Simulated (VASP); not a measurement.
# NaCl (Fm-3m) in VASP: G0W0 quasiparticle levels with PBE

Aim: the G0W0 quasiparticle levels of NaCl with PBE.

Program: VASP 6.6.1. These are calculated values, not measurements. Logs are shortened: lines on timing, memory, paths and dates and some standing lists are left out, and cuts for length are marked.

## Step 1: The cell of the first run

Symmetry: Fm-3m, No. 225, cubic system. Conventional cell: a = 5.605 Å, b = 5.605 Å, c = 5.605 Å, α = 90.00°, β = 90.00°, γ = 90.00°. Within 3.7 Å of Na (site symmetry m-3m) lie 6 Cl at 2.80 Å. Cl (site symmetry m-3m) has 6 Na at 2.80 Å within 3.7 Å.

## Step 2: G0W0 quasiparticle levels, PBE

The input, POSCAR:

```
NaCl
1.0
    0.0000000000      2.8027319622      2.8027319622
    2.8027319622      0.0000000000      2.8027319622
    2.8027319622      2.8027319622      0.0000000000
Na Cl
1 1
Direct
    0.0000000000      0.0000000000      0.0000000000
    0.5000000000      0.5000000000      0.5000000000
```

The input, INCAR.step1:

```
ALGO = Normal
EDIFF = 1E-8
ENCUT = 500
GGA = PE
ISMEAR = 0
LASPH = T
LCHARG = F
LREAL = F
LWAVE = T
NELM = 100
PREC = Accurate
SIGMA = 0.01
```

The input, INCAR.step2:

```
ALGO = Exact
EDIFF = 1E-8
ENCUT = 500
GGA = PE
ISMEAR = 0
ISTART = 1
LASPH = T
LCHARG = F
LOPTICS = T
LREAL = F
LWAVE = T
NBANDS = 191
NELM = 1
PREC = Accurate
SIGMA = 0.01
```

The input, INCAR.step3:

```
ALGO = EVGW0
EDIFF = 1E-8
ENCUT = 500
ENCUTGW = 150.0
GGA = PE
ISMEAR = 0
ISTART = 1
LASPH = T
LCHARG = F
LREAL = F
LWAVE = F
NBANDS = 191
NBANDSGW = 16
NELMGW = 1
NOMEGA = 96
OMEGAMAX = 20
PREC = Accurate
PRECFOCK = Fast
SIGMA = 0.01
```

The input, KPOINTS:

```
k-points
0
Gamma
  4 4 4
```

Potentials or basis: VASP PAW PBE potentials, release 64 (Na_sv_GW, Cl_GW).

The run is started by

```sh
$ cat potpaw_PBE.64/Na_sv_GW/POTCAR potpaw_PBE.64/Cl_GW/POTCAR > POTCAR
$ cp INCAR.step1 INCAR
$ mpirun -np 1 vasp_std > vasp.out
$ cp INCAR.step2 INCAR
$ mpirun -np 1 vasp_std > vasp.out
$ cp INCAR.step3 INCAR
$ mpirun -np 1 vasp_std > vasp.out
```

OUTCAR:

```text
EDIFF = 1E-8
   ENCUT = 500
   ENCUTGW = 150.0
   GGA = PE
   ISMEAR = 0
   ISTART = 1
   LASPH = T
   LREAL = F
   NELMGW = 1
   PREC = Accurate
   PRECFOCK = Fast

 ion  position               nearest neighbor table
   1  0.000  0.000  0.000-
   2  0.500  0.500  0.500-

  LATTYP: Found a face centered cubic cell.
 ALAT       =     5.6054639244

  Lattice vectors:

 A1 = (   0.0000000000,   2.8027319622,   2.8027319622)
 A2 = (   2.8027319622,   0.0000000000,   2.8027319622)
 A3 = (   2.8027319622,   2.8027319622,   0.0000000000)

Analysis of symmetry for initial positions (statically):
=====================================================================
 Subroutine PRICEL returns:
 Original cell was already a primitive cell.

 Routine SETGRP: Setting up the symmetry group for a
 face centered cubic supercell.

 Subroutine GETGRP returns: Found 48 space group operations
 (whereof 48 operations were pure point group operations)
 out of a pool of 48 trial point group operations.

The static configuration has the point symmetry O_h .

Analysis of symmetry for dynamics (positions and initial velocities):
=====================================================================
 Subroutine PRICEL returns:
 Original cell was already a primitive cell.

 Routine SETGRP: Setting up the symmetry group for a
 face centered cubic supercell.

 Subroutine GETGRP returns: Found 48 space group operations
 (whereof 48 operations were pure point group operations)
 out of a pool of 48 trial point group operations.

The dynamic configuration has the point symmetry O_h .

 Subroutine INISYM returns: Found 48 space group operations
 (whereof 48 operations are pure point group operations),
 and found     1 'primitive' translations

----------------------------------------------------------------------------------------

                                     Primitive cell

  volume of cell :      44.0326

  direct lattice vectors                    reciprocal lattice vectors
     0.000000000  2.802731962  2.802731962    -0.178397366  0.178397366  0.178397366
     2.802731962  0.000000000  2.802731962     0.178397366 -0.178397366  0.178397366
     2.802731962  2.802731962  0.000000000     0.178397366  0.178397366 -0.178397366

  length of vectors
     3.963661553  3.963661553  3.963661553     0.308993302  0.308993302  0.308993302

  position of ions in fractional coordinates (direct lattice)
     0.000000000  0.000000000  0.000000000
     0.500000000  0.500000000  0.500000000

  ion indices of the primitive-cell ions
   primitive index   ion index
                 1           1
                 2           2

----------------------------------------------------------------------------------------

 KPOINTS: k-points

Automatic generation of k-mesh.
 Grid dimensions read from file:
 generate k-points for:    4    4    4

 Generating k-lattice:

  Cartesian coordinates                     Fractional coordinates (reciprocal lattice)
    -0.044599342  0.044599342  0.044599342     0.250000000  0.000000000  0.000000000
     0.044599342 -0.044599342  0.044599342     0.000000000  0.250000000  0.000000000
     0.044599342  0.044599342 -0.044599342     0.000000000  0.000000000  0.250000000

  Length of vectors
     0.077248326  0.077248326  0.077248326

  Shift w.r.t. Gamma in fractional coordinates (k-lattice)
     0.000000000  0.000000000  0.000000000

 Subroutine IBZKPT returns following result:
 ===========================================

 Found      8 irreducible k-points:

 Following reciprocal coordinates:
            Coordinates               Weight
  0.000000  0.000000  0.000000      1.000000
  0.250000  0.000000  0.000000      8.000000
  0.500000  0.000000  0.000000      4.000000
  0.250000  0.250000  0.000000      6.000000
  0.500000  0.250000  0.000000     24.000000
 -0.250000  0.250000  0.000000     12.000000
  0.500000  0.500000  0.000000      3.000000
 -0.250000  0.500000  0.250000      6.000000
   k-points           NKPTS =      8   k-points in BZ     NKDIM =     64   number of bands    NBANDS=    191
   number of dos      NEDOS =    301   number of ions     NIONS =      2
   total plane-waves  NPLWV =  27000
   dimension x,y,z NGX =    30 NGY =   30 NGZ =   30
   dimension x,y,z NGXF=    60 NGYF=   60 NGZF=   60
   ions per type =               1   1
   NGX,Y,Z   is equivalent  to a cutoff of  12.58, 12.58, 12.58 a.u.
   NGXF,Y,Z  is equivalent  to a cutoff of  25.17, 25.17, 25.17 a.u.
 SYSTEM =  unknown system
   PREC   = accura    normal or accurate (medium, high low for compatibility)
   ISTART =      1    job   : 0-new  1-cont  2-samecut
   ICHARG =      0    charge: 1-file 2-atom 10-const
   ISPIN  =      1    spin polarized calculation?
   LNONCOLLINEAR =      F non collinear calculations
   LSORBIT =      F    spin-orbit coupling
   LASPH  =      T    aspherical Exc in radial PAW
   ENCUT  =  500.0 eV  36.75 Ry    6.06 a.u.   7.23  7.23  7.23*2*pi/ulx,y,z
   NELM   =     60;   NELMIN=  2; NELMDL=  0     # of ELM steps
   EDIFF  = 0.1E-07   stopping-criterion for ELM
   LREAL  =      F    real-space projection
   EDIFFG = 0.1E-06   stopping-criterion for IOM
   NSW    =      0    number of steps for IOM
   IBRION =     -1    ionic relax: 0-MD 1-quasi-New 2-CG
   NFREE  =      0    steps in history (QN), initial steepest desc. (CG)
   ISIF   =      0    stress and relaxation
   ISYM   =      3    0-nonsym 1-usesym 2-fastsym
   POTIM  = 0.5000    time-step for ionic-motion
   TEBEG  =    0.0;   TEEND  =   0.0 temperature during run
   PSTRESS=    0.0 pullay stress
   NELECT =      16.0000    total number of electrons
   NUPDOWN=      -1.0000    fix difference up-down
   EMIN   =  10.00;   EMAX   =-10.00  energy-range for DOS
   EFERMI =   0.00;   METHOD = LEGACY
   ISMEAR =     0;   SIGMA  =   0.01  broadening in eV -4-tet -1-fermi 0-gaus
   EFERMI_NEDOS =   21; number of points for ismear=-14 and -15
   IALGO  =     38    algorithm
   IMIX   =      4    mixing-type and parameters
     AMIX     =   0.40;   BMIX     =  1.00
     AMIX_MAG =   1.60;   BMIX_MAG =  1.00
  volume/ion in A,a.u.               =      22.02       148.57
  Fermi-wavevector in a.u.,A,eV,Ry     =   1.168216  2.207609 18.568270  1.364729
  Thomas-Fermi vector in A             =   2.304706
   LORBIT       =      0    0 simple, 1 ext, 2 COOP (PROOUT), +10 PAW based schemes
   GGA     = PE    functional components
   LHFCALC =     T    Hartree Fock is set to
   PRECFOCK=fast      Normal, Fast or Accurate (Low or Medium for compatibility)
   ENCUT4O =  -1.0   cutoff for four orbital integrals eV
   NKREDX  =     1    reduce k-point grid by
   NKREDY  =     1    reduce k-point grid by
   NKREDZ  =     1    reduce k-point grid by
   AEXX    =    1.0000 exact exchange contribution
   HFSCREEN=    0.0000 screening length (either q_TF or 0.3 A-1)
   HFSCREENC=   0.0000 screening length for correlation (either q_TF or 0.3 A-1)
   ENCUTFOCK=  -1.0 apply spherical cutoff to Coloumb kernel
   IVDW    =     0    specifies the selected vdW correction
   LEPSILON=     F    determine dielectric tensor
   LRPA    =     F    only Hartree local field effects (RPA)
   LRPAFORCE           =     F    calculate RPA forces
   ENCUTGW             = 150.0    cutoff for response function in eV
   ENCUTGWSOFT         = 120.0    soft cutoff for Coulomb kernel in GW response function in eV
   ENCUTLF             =  -1.0    cutoff for local field effects
   NELMGW              =     1    number of iterations in solving QP/BSE equation
   NELMHF              =     1    number of iterations in the inner HF iteration
   NKREDLFX            =     1    NKREDLFY  =   1   NKREDLFZ  =   1
 non-spin polarized calculation
 Gauss-broadening in eV      SIGMA  =   0.01
  energy-cutoff  :      500.00
  volume of cell :       44.03
 maximum number of plane-waves:      1139
 NGX is ok and might be reduce to    30
   NGX = 15   NGY = 15   NGZ = 15
 maximum number of plane-waves:       200

 QP shifts <psi_nk| G(iteration)W_0 |psi_nk>: iteration 1
 for sc-GW calculations column KS-energies equals QP-energies in previous step
 and V_xc(KS)=  KS-energies - (<T + V_ion + V_H > + <T+V_H+V_ion>^1  + <V_x>^1)

 k-point   1 :       0.0000    0.0000    0.0000
  band No.  KS-energies  QP-energies   sigma(KS)   V_xc(KS)     V^pw_x(r,r')   Z            occupation Imag(sigma)

      1     -49.6778     -58.6924     -41.0155     -29.2757     -49.1358       0.7679       2.0000       0.2399
      2     -21.6142     -27.3670     -35.4248     -28.3192     -41.3602       0.8096       2.0000       0.0431
      3     -21.6142     -27.3670     -35.4248     -28.3192     -41.3602       0.8096       2.0000       0.0431
      4     -21.6142     -27.3670     -35.4248     -28.3192     -41.3602       0.8096       2.0000       0.0431
      5     -13.5289     -14.7677     -16.8118     -14.9605     -24.2385       0.6692       2.0000       1.2614
      6      -0.8289      -2.8348     -17.0620     -14.5494     -18.9194       0.7983       2.0000       0.0308
[... 8 lines left out ...]
     15      14.1465      14.4128      -4.9347      -5.2741      -0.9557       0.7845       0.0000      -0.1458
     16      16.4778      17.4979      -7.4384      -8.7266      -3.1167       0.7919       0.0000      -0.2191

 k-point   2 :       0.2500    0.0000    0.0000
  band No.  KS-energies  QP-energies   sigma(KS)   V_xc(KS)     V^pw_x(r,r')   Z            occupation Imag(sigma)

      1     -49.6773     -58.7008     -41.0163     -29.2769     -49.1367       0.7687       2.0000       0.2399
      2     -21.6299     -27.3563     -35.3550     -28.2566     -41.2958       0.8067       2.0000       0.0548
      3     -21.6152     -27.3658     -35.4204     -28.3160     -41.3555       0.8094       2.0000       0.0430
      4     -21.6152     -27.3658     -35.4204     -28.3160     -41.3555       0.8094       2.0000       0.0430
      5     -13.3576     -14.6116     -17.0452     -15.1998     -24.4206       0.6795       2.0000       1.2095
      6      -1.9542      -4.0867     -15.7829     -13.0853     -17.7254       0.7905       2.0000       0.0361
[... 8 lines left out ...]
     15      14.9636      15.8318      -6.6102      -7.7045      -2.4382       0.7934       0.0000      -0.1697
     16      18.1173      18.9388      -6.7763      -7.7743      -2.2546       0.8230       0.0000      -0.4623

 k-point   3 :       0.5000    0.0000    0.0000
  band No.  KS-energies  QP-energies   sigma(KS)   V_xc(KS)     V^pw_x(r,r')   Z            occupation Imag(sigma)

      1     -49.6768     -58.7156     -41.0166     -29.2780     -49.1372       0.7700       2.0000       0.2398
      2     -21.6456     -27.3557     -35.2838     -28.1960     -41.2296       0.8056       2.0000       0.0663
      3     -21.6161     -27.3634     -35.4161     -28.3128     -41.3508       0.8091       2.0000       0.0431
      4     -21.6161     -27.3634     -35.4161     -28.3128     -41.3508       0.8091       2.0000       0.0431
      5     -13.1758     -14.4474     -17.2981     -15.4648     -24.6237       0.6936       2.0000       1.1540
      6      -2.8051      -5.0642     -15.1770     -12.2973     -17.2865       0.7845       2.0000       0.0450
[... 74 lines left out ...]
      1     -49.6765     -58.7433     -41.0161     -29.2787     -49.1370       0.7725       2.0000       0.2395
      2     -21.6357     -27.3599     -35.3503     -28.2459     -41.2787       0.8057       2.0000       0.0452
      3     -21.6225     -27.3595     -35.3966     -28.2909     -41.3290       0.8074       2.0000       0.0435
      4     -21.6225     -27.3595     -35.3966     -28.2909     -41.3290       0.8074       2.0000       0.0435
      5     -13.1274     -14.3908     -17.2209     -15.4236     -24.5432       0.7030       2.0000       1.1473
      6      -2.5357      -4.7847     -15.5712     -12.6969     -17.6901       0.7824       2.0000       0.0421
[... 8 lines left out ...]
     15      15.8351      17.5907      -9.5047     -11.7513      -5.0003       0.7815       0.0000      -0.1587
     16      15.8351      17.5907      -9.5047     -11.7513      -5.0003       0.7815       0.0000      -0.1587

 k-point   8 :      -0.2500    0.5000    0.2500
  band No.  KS-energies  QP-energies   sigma(KS)   V_xc(KS)     V^pw_x(r,r')   Z            occupation Imag(sigma)

      1     -49.6766     -58.7405     -41.0166     -29.2786     -49.1374       0.7722       2.0000       0.2396
      2     -21.6292     -27.3565     -35.3736     -28.2685     -41.3041       0.8061       2.0000       0.0445
      3     -21.6292     -27.3565     -35.3736     -28.2685     -41.3041       0.8061       2.0000       0.0445
      4     -21.6251     -27.3518     -35.3758     -28.2780     -41.3138       0.8068       2.0000       0.0501
      5     -13.1092     -14.3635     -17.2760     -15.4773     -24.5964       0.6973       2.0000       1.1460
      6      -2.0500      -4.2397     -15.9206     -13.1469     -17.9505       0.7894       2.0000       0.0383
[... 8 lines left out ...]
     15      15.3790      16.8375      -8.3946     -10.2237      -4.0288       0.7974       0.0000      -0.1683
     16      15.8841      17.6656      -9.5966     -11.8716      -5.0695       0.7831       0.0000      -0.1610
```

It took 99 s on 1 thread of Intel Xeon 6975P-C (Granite Rapids), shared host; peak memory 0.52 GiB.

What came out:

```
Quasiparticle gap                                   : 8.05 eV
Least direct quasiparticle gap                      : 8.05 eV
Band gap of the starting levels on the mesh         : 5.19 eV
Least direct gap of the starting levels on the mesh : 5.19 eV
```

Caveat: the k points lie up to 0.49 Å⁻¹ apart; bands, screening cutoff and mesh are small and nothing is extrapolated, so the quasiparticle values aren't converged.
